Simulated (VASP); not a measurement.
# AcAs in VASP: a series of runs, part 2 of 2

VASP 6.6.1. Earlier steps stand in the parts before.

**7. Single point, PBE**

This run uses another cell than the first one, of 43.41 Å³/atom.

The input, INCAR:

```
SYSTEM = AcAs
  PREC = Accurate
  ENCUT = 500
  EDIFF = 1E-6
  ISMEAR = 0
  SIGMA = 0.05
  LREAL = .False.
  LASPH = .True.
  NELM = 200
  ALGO = Normal
  ISIF = 2
  LWAVE = .False.
  LCHARG = .False.
  GGA = PE
  NBANDS = 15
  GGA_COMPAT = .False.
  LMAXMIX = 6
```

The input, KPOINTS:

```
Automatic mesh
0
Gamma
  8 8 8
  0 0 0
```

The input, POSCAR:

```
AcAs
1.0
    0.0000000000      3.4910833506      3.5263468188
    3.5263468188      0.0000000000      3.5263468188
    3.5263468188      3.4910833506      0.0000000000
Ac As
1 1
Direct
    0.0000000000      0.0000000000      0.0000000000
    0.2500000000      0.2500000000      0.2500000000
```

Potentials or basis: VASP PAW PBE potentials, release 64 (Ac, As).

Started as:

```console
cat potpaw_PBE.64/Ac/POTCAR potpaw_PBE.64/As/POTCAR > POTCAR
mpirun -np 1 vasp_std > vasp.out
```

OUTCAR:

```text
SYSTEM = AcAs
   PREC = Accurate
   ENCUT = 500
   EDIFF = 1E-6
   ISMEAR = 0
   LREAL = .False.
   LASPH = .True.
   NELM = 200
   ISIF = 2
   GGA = PE

 ion  position               nearest neighbor table
   1  0.000  0.000  0.000-   2 3.04   2 3.04   2 3.04   2 3.04
   2  0.250  0.250  0.250-   1 3.04   1 3.04   1 3.04   1 3.04

  LATTYP: Found a body centered tetragonal cell.
 ALAT       =     4.9870074968
 C/A-ratio  =     1.4000714267

  Lattice vectors:

 A1 = (   0.0000000000,  -3.4910833506,   3.5263468188)
 A2 = (   0.0000000000,  -3.4910833506,  -3.5263468188)
 A3 = (   3.5263468188,   3.4910833506,   0.0000000000)

Analysis of symmetry for initial positions (statically):
=====================================================================
 Subroutine PRICEL returns:
 Original cell was already a primitive cell.

 Routine SETGRP: Setting up the symmetry group for a
 body centered tetragonal supercell.

 Subroutine GETGRP returns: Found  8 space group operations
 (whereof  8 operations were pure point group operations)
 out of a pool of 16 trial point group operations.

The static configuration has the point symmetry D_2d.

Analysis of symmetry for dynamics (positions and initial velocities):
=====================================================================
 Subroutine PRICEL returns:
 Original cell was already a primitive cell.

 Routine SETGRP: Setting up the symmetry group for a
 body centered tetragonal supercell.

 Subroutine GETGRP returns: Found  8 space group operations
 (whereof  8 operations were pure point group operations)
 out of a pool of 16 trial point group operations.

The dynamic configuration has the point symmetry D_2d.

 Subroutine INISYM returns: Found  8 space group operations
 (whereof  8 operations are pure point group operations),
 and found     1 'primitive' translations

----------------------------------------------------------------------------------------

[... 121 lines left out ...]
   LEPSILON=     F    determine dielectric tensor
   LRPA    =     F    only Hartree local field effects (RPA)
 non-spin polarized calculation
 Gauss-broadening in eV      SIGMA  =   0.05
  energy-cutoff  :      500.00
  volume of cell :       86.82
 maximum number of plane-waves:      2227
   NGX = 19   NGY = 19   NGZ = 19

 number of electron      16.0000000 magnetization

 Free energy of the ion-electron system (eV)
  ---------------------------------------------------
  ext. energy  EPLUGINS =         0.00000000
  ---------------------------------------------------
  free energy    TOTEN  =       -10.79743456 eV

  energy without entropy =      -10.79743456  energy(sigma->0) =      -10.79743456

 E-fermi :   2.9415     XC(G=0):  -8.0516

 val. band max:        2.6638570741   @ k =  -0.2500   0.5000   0.2500
 cond. band min:       3.7487869688   @ k =   0.0000   0.0000   0.0000
 fundamental gap:      1.0849298947
 Fermi energy:         2.9415473401

 k-point     1 :       0.0000    0.0000    0.0000
  band No.  band energies     occupation
      1     -32.0238      2.00000
      2     -11.7283      2.00000
      3     -11.7271      2.00000
      4     -11.7271      2.00000
      5      -6.4763      2.00000
      6       1.4824      2.00000
      7       1.4824      2.00000
      8       1.4954      2.00000
      9       3.7488      0.00000
     10       5.8065      0.00000
     11       5.8838      0.00000
     12       7.3187      0.00000
     13       7.3187      0.00000
     14       7.3799      0.00000
[... 401 lines left out ...]
      2     -11.9884      2.00000
      3     -11.7725      2.00000
      4     -11.7699      2.00000
      5      -5.9614      2.00000
      6       1.0773      2.00000
      7       1.8387      2.00000
      8       1.9023      2.00000
      9       5.0565      0.00000
     10       5.8022      0.00000
     11       6.1207      0.00000
     12       6.8962      0.00000
     13       7.5834      0.00000
     14       7.8081      0.00000
     15       8.3745      0.00000

 [... further k-points ...]

------------------------ aborting loop because EDIFF is reached ----------------------------------------

  FORCE on cell =-STRESS in cart. coord.  units (eV):
  Direction    XX          YY          ZZ          XY          YZ          ZX
  --------------------------------------------------------------------------------------
  -------------------------------------------------------------------------------------
  Total        0.2087070      0.2225015      0.2087070     -0.0000000     -0.0000000      0.0000000
  in kB        3.8512995      4.1058524      3.8512995     -0.0000000     -0.0000000      0.0000000
  external PRESSURE =       3.9361505 kB  Pullay stress =       0.0000000 kB

 VOLUME and BASIS-vectors are now :
 -----------------------------------------------------------------------------
  energy-cutoff  :      500.00
  volume of cell :       86.82
      direct lattice vectors                 reciprocal lattice vectors
     0.000000000  3.491083351  3.526346819    -0.141789797  0.143222017  0.141789797
     3.526346819  0.000000000  3.526346819     0.141789797 -0.143222017  0.141789797
     3.526346819  3.491083351  0.000000000     0.141789797  0.143222017 -0.141789797

 POSITION                                       TOTAL-FORCE (eV/Angst)
 -----------------------------------------------------------------------------------
      0.00000      0.00000      0.00000         0.000000     -0.000000      0.000000
      1.76317      1.74554      1.76317        -0.000000      0.000000     -0.000000
 -----------------------------------------------------------------------------------
    total drift:                                0.000000     -0.000000      0.000000

  FREE ENERGIE OF THE ION-ELECTRON SYSTEM (eV)
  ---------------------------------------------------
  free  energy   TOTEN  =       -10.7974345587 eV

  energy  without entropy=      -10.7974345587  energy(sigma->0) =      -10.79743456
```

stdout:

```text
POSCAR found type information on POSCAR AcAs
 POSCAR found :  2 types and       2 ions
 scaLAPACK will be used
 LDA part: xc-table for (Slater+PW92), standard interpolation
 POSCAR, INCAR and KPOINTS ok, starting setup
 FFT: planning ... GRIDC
 FFT: planning ... GRID_SOFT
 FFT: planning ... GRID
 WAVECAR not read
 entering main loop
```

Wall time 2 min (1 thread of Intel Xeon 8259CL, shared host); peak memory 0.27 GiB.

What came out:

```
Free energy            : -10.7974 eV
Pressure               : 0.4 GPa
Band gap on the k mesh : 1.08 eV (least direct gap 1.44 eV)
```

Levels at points of the mesh, in eV from the valence-band top:
```
           k point  band 5  band 6  band 7  band 8  band 9  band 10  band 11  band 12
(0.00, 0.00, 0.00)   -9.14   -1.18   -1.18   -1.17    1.08     3.14     3.22     4.65
(0.50, 0.00, 0.00)   -8.54   -1.32   -0.82   -0.79    2.90     3.31     3.49     3.49
(0.50, 0.50, 0.00)   -8.32   -2.06   -0.03   -0.02    1.51     2.95     4.28     4.29
(0.50, 0.00, 0.50)   -8.34   -2.04   -0.04   -0.04    1.54     2.96     4.29     4.29
```

Caveat: spin-orbit coupling is left out, which moves the levels of the heavy elements. A k mesh can miss the band edges.

**8. The runs side by side**

```tsv
cell	gap on the mesh (eV)	pressure (GPa)
a = 5.020 Å, angles 60.0°, 2 atoms	1.08	-0.7
a = 5.047 Å, angles 60.0°, 2 atoms	1.07	-1.3
a = 5.053 Å, angles 60.0°, 2 atoms	1.07	-1.4
a = 5.101 Å, angles 60.0°, 2 atoms	1.05	-2.3
a = 5.148 Å, angles 60.0°, 2 atoms	1.03	-3.0
a = 4.962, b = 4.987 Å, angles 59.8, 60.3, 59.8°, 2 atoms	1.08	0.4
```

Alike in all rows: task single point; level PBE; potentials or basis VASP PAW PBE potentials, release 64 (Ac, As); no spin polarisation; k mesh 8 × 8 × 8; cutoff (eV) 500; smearing gaussian 0.05 eV.

Caveats: spin-orbit coupling is left out, which moves the levels of the heavy elements; the cell stands under tension (at least some runs).

Total energies depend on the potentials used, so only differences within one code and one set of settings carry meaning.
